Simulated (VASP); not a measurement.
# Zn (P6_3/mmc) in VASP: a series of runs, part 3 of 4

VASP 6.6.1.

**4. Electric field gradients, PBE (14.45 Å³/atom)**

This run uses another cell than the first one, of 14.45 Å³/atom.

The input, INCAR:

```
ALGO = Normal ; EDIFF = 1E-8
ENCUT = 400 ; GGA = PE
GGA_COMPAT = F ; ISIF = 2
ISMEAR = -1 ; LASPH = T
LCHARG = F ; LEFG = T
LREAL = F ; LWAVE = F
NBANDS = 19 ; NELM = 120
PREC = Accurate ; SIGMA = 0.03
```

The input, KPOINTS:

```
k-points
0
Gamma
  18 18 8
```

The input, POSCAR:

```
Zn
1.0
    2.6196232574      0.0000000000      0.0000000000
   -1.3098116287      2.2686602892      0.0000000000
    0.0000000000      0.0000000000      4.8628414268
Zn
2
Direct
    0.3333333333      0.6666666667      0.2500000000
    0.6666666667      0.3333333333      0.7500000000
```

Potentials or basis: VASP PAW PBE potentials, release 64 (Zn).

Launch:

```console
$ cat potpaw_PBE.64/Zn/POTCAR > POTCAR
$ mpirun -np 1 vasp_std > vasp.out
```

OUTCAR:

```text
EDIFF = 1E-8
   ENCUT = 400
   GGA = PE
   ISIF = 2
   ISMEAR = -1
   LASPH = T
   LREAL = F
   NELM = 120
   PREC = Accurate

 ion  position               nearest neighbor table
   1  0.333  0.667  0.250-   2 2.86   2 2.86   2 2.86   2 2.86   2 2.86   2 2.86
   2  0.667  0.333  0.750-   1 2.86   1 2.86   1 2.86   1 2.86   1 2.86   1 2.86

  LATTYP: Found a hexagonal cell.
 ALAT       =     2.6196232574
 C/A-ratio  =     1.8563132745

  Lattice vectors:

 A1 = (   2.6196232574,   0.0000000000,   0.0000000000)
 A2 = (  -1.3098116287,   2.2686602892,   0.0000000000)
 A3 = (   0.0000000000,   0.0000000000,   4.8628414268)

Analysis of symmetry for initial positions (statically):
=====================================================================
 Subroutine PRICEL returns:
 Original cell was already a primitive cell.

 Routine SETGRP: Setting up the symmetry group for a
 hexagonal supercell.

 Subroutine GETGRP returns: Found 24 space group operations
 (whereof 12 operations were pure point group operations)
 out of a pool of 24 trial point group operations.

The static configuration has the point symmetry D_3d.
 The point group associated with its full space group is D_6h.

Analysis of symmetry for dynamics (positions and initial velocities):
=====================================================================
 Subroutine PRICEL returns:
 Original cell was already a primitive cell.

 Routine SETGRP: Setting up the symmetry group for a
 hexagonal supercell.

 Subroutine GETGRP returns: Found 24 space group operations
 (whereof 12 operations were pure point group operations)
 out of a pool of 24 trial point group operations.

The dynamic configuration has the point symmetry D_3d.
 The point group associated with its full space group is D_6h.

 Subroutine INISYM returns: Found 24 space group operations
 (whereof 12 operations are pure point group operations),
 and found     1 'primitive' translations

----------------------------------------------------------------------------------------

                                     Primitive cell

  volume of cell :      28.9000

  direct lattice vectors                    reciprocal lattice vectors
     2.619623257  0.000000000  0.000000000     0.381734281  0.220394390  0.000000000
    -1.309811629  2.268660289  0.000000000     0.000000000  0.440788780  0.000000000
     0.000000000  0.000000000  4.862841427     0.000000000  0.000000000  0.205641088

  length of vectors
     2.619623257  2.619623257  4.862841427     0.440788780  0.440788780  0.205641088

  position of ions in fractional coordinates (direct lattice)
     0.333333333  0.666666667  0.250000000
     0.666666667  0.333333333  0.750000000

  ion indices of the primitive-cell ions
   primitive index   ion index
                 1           1
                 2           2

----------------------------------------------------------------------------------------

 KPOINTS: k-points
[... 68 lines left out ...]
   EDIFF  = 0.1E-07   stopping-criterion for ELM
   LREAL  =      F    real-space projection
   EDIFFG = 0.1E-06   stopping-criterion for IOM
   NSW    =      0    number of steps for IOM
   IBRION =     -1    ionic relax: 0-MD 1-quasi-New 2-CG
   NFREE  =      0    steps in history (QN), initial steepest desc. (CG)
   ISIF   =      2    stress and relaxation
   ISYM   =      2    0-nonsym 1-usesym 2-fastsym
   POTIM  = 0.5000    time-step for ionic-motion
   TEBEG  =    0.0;   TEEND  =   0.0 temperature during run
   PSTRESS=    0.0 pullay stress
   NELECT =      24.0000    total number of electrons
   NUPDOWN=      -1.0000    fix difference up-down
   EMIN   =  10.00;   EMAX   =-10.00  energy-range for DOS
   EFERMI =   0.00;   METHOD = LEGACY
   ISMEAR =    -1;   SIGMA  =   0.03  broadening in eV -4-tet -1-fermi 0-gaus
   EFERMI_NEDOS =   21; number of points for ismear=-14 and -15
   IALGO  =     38    algorithm
   IMIX   =      4    mixing-type and parameters
     AMIX     =   0.40;   BMIX     =  1.00
     AMIX_MAG =   1.60;   BMIX_MAG =  1.00
  volume/ion in A,a.u.               =      14.45        97.51
  Fermi-wavevector in a.u.,A,eV,Ry     =   1.538789  2.907890 32.216854  2.367872
  Thomas-Fermi vector in A             =   2.645108
   LORBIT       =      0    0 simple, 1 ext, 2 COOP (PROOUT), +10 PAW based schemes
   GGA     = PE    functional components
   LHFCALC =     F    Hartree Fock is set to
   AEXX    =    0.0000 exact exchange contribution
   IVDW    =     0    specifies the selected vdW correction
   LEPSILON=     F    determine dielectric tensor
   LRPA    =     F    only Hartree local field effects (RPA)
 non-spin polarized calculation
  energy-cutoff  :      400.00
  volume of cell :       28.90
 maximum number of plane-waves:       568
 NGX is ok and might be reduce to    18

 number of electron      24.0000012 magnetization

 Free energy of the ion-electron system (eV)
  ---------------------------------------------------
  ext. energy  EPLUGINS =         0.00000000
  ---------------------------------------------------
  free energy    TOTEN  =        -2.19476461 eV

  energy without entropy =       -2.19334918  energy(sigma->0) =       -2.19405690

 E-fermi :   3.6442     XC(G=0): -11.8224

 val. band max:        3.6286019834   @ k =   0.3333   0.2778   0.0000
 cond. band min:       3.6951740817   @ k =   0.3333   0.3333   0.1250
 fundamental gap:      0.0665720983
 Fermi energy:         3.6441951297

 k-point     1 :       0.0000    0.0000    0.0000
  band No.  band energies     occupation
      1      -7.3314      2.00000
      2      -5.3628      2.00000
      3      -4.5858      2.00000
      4      -4.3333      2.00000
      5      -4.3333      2.00000
      6      -4.2786      2.00000
[... 505 lines left out ...]
      6      -4.1828      2.00000
[... 11 lines left out ...]
     18      17.0116      0.00000
     19      18.2110      0.00000

 [... further k-points ...]
[... 5 lines left out ...]
  --------------------------------------------------------------------------------------
  -------------------------------------------------------------------------------------
  Total        0.6724675      0.6724675      0.6310660      0.0000000     -0.0000000      0.0000000
  in kB       37.2806516     37.2806516     34.9854099      0.0000000     -0.0000000      0.0000000
  external PRESSURE =      36.5155710 kB  Pullay stress =       0.0000000 kB

 VOLUME and BASIS-vectors are now :
 -----------------------------------------------------------------------------
  energy-cutoff  :      400.00
  volume of cell :       28.90
      direct lattice vectors                 reciprocal lattice vectors
     2.619623257  0.000000000  0.000000000     0.381734281  0.220394390  0.000000000
    -1.309811629  2.268660289  0.000000000     0.000000000  0.440788780  0.000000000
     0.000000000  0.000000000  4.862841427     0.000000000  0.000000000  0.205641088

 POSITION                                       TOTAL-FORCE (eV/Angst)
 -----------------------------------------------------------------------------------
     -0.00000      1.51244      1.21571        -0.000000     -0.000000      0.000000
      1.30981      0.75622      3.64713         0.000000      0.000000      0.000000
 -----------------------------------------------------------------------------------
    total drift:                               -0.000000      0.000000      0.000000

  FREE ENERGIE OF THE ION-ELECTRON SYSTEM (eV)
  ---------------------------------------------------
  free  energy   TOTEN  =        -2.1947646090 eV

  energy  without entropy=       -2.1933491822  energy(sigma->0) =       -2.19405690

 Electric field gradients (V/A^2)
---------------------------------------------------------------------
 ion       V_xx      V_yy      V_zz      V_xy      V_xz      V_yz
---------------------------------------------------------------------
   1     -19.312   -19.309    38.620     0.003     0.000    -0.000
   2     -19.312   -19.309    38.620     0.003    -0.000     0.000
---------------------------------------------------------------------

 Electric field gradients after diagonalization (V/A^2)
 (convention: |V_zz| > |V_xx| > |V_yy|)
----------------------------------------------------------------------
 ion       V_xx      V_yy      V_zz     asymmetry (V_yy - V_xx)/ V_zz
----------------------------------------------------------------------
   1     -19.313   -19.307    38.620       0.000
   2     -19.313   -19.307    38.620       0.000
----------------------------------------------------------------------

           NMR quadrupolar parameters

 Cq : quadrupolar parameter    Cq=e*Q*V_zz/h
 eta: asymmetry parameters     (V_yy - V_xx)/ V_zz
 Q  : nuclear electric quadrupole moment in mb (millibarn)
----------------------------------------------------------------------
 ion       Cq(MHz)       eta       Q (mb)
----------------------------------------------------------------------
   1       0.093       0.000       1.000
   2       0.093       0.000       1.000
----------------------------------------------------------------------
```

OSZICAR:

```text
N       E                     dE             d eps       ncg     rms          rms(c)
DAV:   1     0.101489410485E+03    0.10149E+03   -0.10597E+04  7254   0.171E+03
DAV:   2     0.186393425902E+01   -0.99625E+02   -0.95980E+02  7090   0.267E+02
DAV:   3    -0.241025649228E+01   -0.42742E+01   -0.42598E+01  7951   0.628E+01
DAV:   4    -0.243141510920E+01   -0.21159E-01   -0.21155E-01  7686   0.463E+00
DAV:   5    -0.243144081239E+01   -0.25703E-04   -0.25703E-04  7705   0.142E-01    0.447E+00
DAV:   6    -0.221116903643E+01    0.22027E+00   -0.82803E-01  7818   0.196E+01    0.328E+00
DAV:   7    -0.219998617505E+01    0.11183E-01   -0.28529E-02  8912   0.288E+00    0.167E+00
DAV:   8    -0.219476318065E+01    0.52230E-02   -0.16258E-03  9705   0.639E-01    0.473E-02
DAV:   9    -0.219476224448E+01    0.93617E-06   -0.22231E-04  9453   0.191E-01    0.347E-02
DAV:  10    -0.219476523041E+01   -0.29859E-05   -0.22116E-05  7415   0.550E-02    0.298E-03
DAV:  11    -0.219476496179E+01    0.26861E-06   -0.84379E-08  8106   0.303E-03    0.176E-03
DAV:  12    -0.219476460671E+01    0.35508E-06   -0.23931E-08  6802   0.323E-03    0.968E-05
DAV:  13    -0.219476460902E+01   -0.23156E-08   -0.36061E-09  4105   0.467E-04
   1 F= -.21947646E+01 E0= -.21940569E+01  d E =-.141543E-02
```

stdout:

```text
POSCAR found type information on POSCAR Zn
 POSCAR found :  1 types and       2 ions
 scaLAPACK will be used
 LDA part: xc-table for (Slater+PW92), standard interpolation
 POSCAR, INCAR and KPOINTS ok, starting setup
 FFT: planning ... GRIDC
 FFT: planning ... GRID_SOFT
 FFT: planning ... GRID
 WAVECAR not read
 entering main loop
ion   1

ion   2
```

It took 46 s on 1 thread of Intel Xeon 8259CL, shared host; peak memory 0.17 GiB.

Results:

```
Free energy                             : -2.1948 eV
Pressure                                : 3.7 GPa
Band gap on the k mesh                  : zero (bands 12 and 13 overlap by 4.65 eV)
Largest electric field gradient by atom : Zn +38.6 V/Å²
```

Levels at points of the mesh, in eV from the Fermi level:
| k point | band 8 | band 9 | band 10 | band 11 | band 12 | band 13 | band 14 | band 15 | band 16 | band 17 |
| --- | --- | --- | --- | --- | --- | --- | --- | --- | --- | --- |
| (0.00, 0.00, 0.00) | -7.56 | -7.56 | -7.33 | -7.33 | -4.05 | -3.16 | 13.93 | 17.64 | 17.96 | 17.96 |
| (0.50, 0.00, 0.00) | -7.35 | -7.14 | -7.12 | -3.16 | -2.35 | 2.60 | 3.44 | 4.25 | 5.67 | 10.31 |
| (0.00, 0.00, 0.50) | -7.96 | -7.43 | -7.43 | -7.43 | -7.43 | 4.60 | 4.60 | 19.31 | 19.31 | 19.31 |
| (0.50, 0.00, 0.50) | -7.36 | -7.13 | -7.13 | -2.18 | -2.18 | 0.08 | 0.08 | 10.32 | 10.32 | 12.21 |

Electric field gradients, principal values (V/Å²):
| atom | least | middle | greatest (by size) |
| --- | --- | --- | --- |
| 1 Zn | -19.307 | -19.313 | 38.620 |
| 2 Zn | -19.307 | -19.313 | 38.620 |

Caveat: the cell stands under pressure; without QUAD_EFG the Cq values of the log hold for a quadrupole moment of 1 mb, not for the nuclei.

(Part 3 of 4 ends here.)

The gap in the log of VASP goes by the Fermi energy; the results here count the filled bands.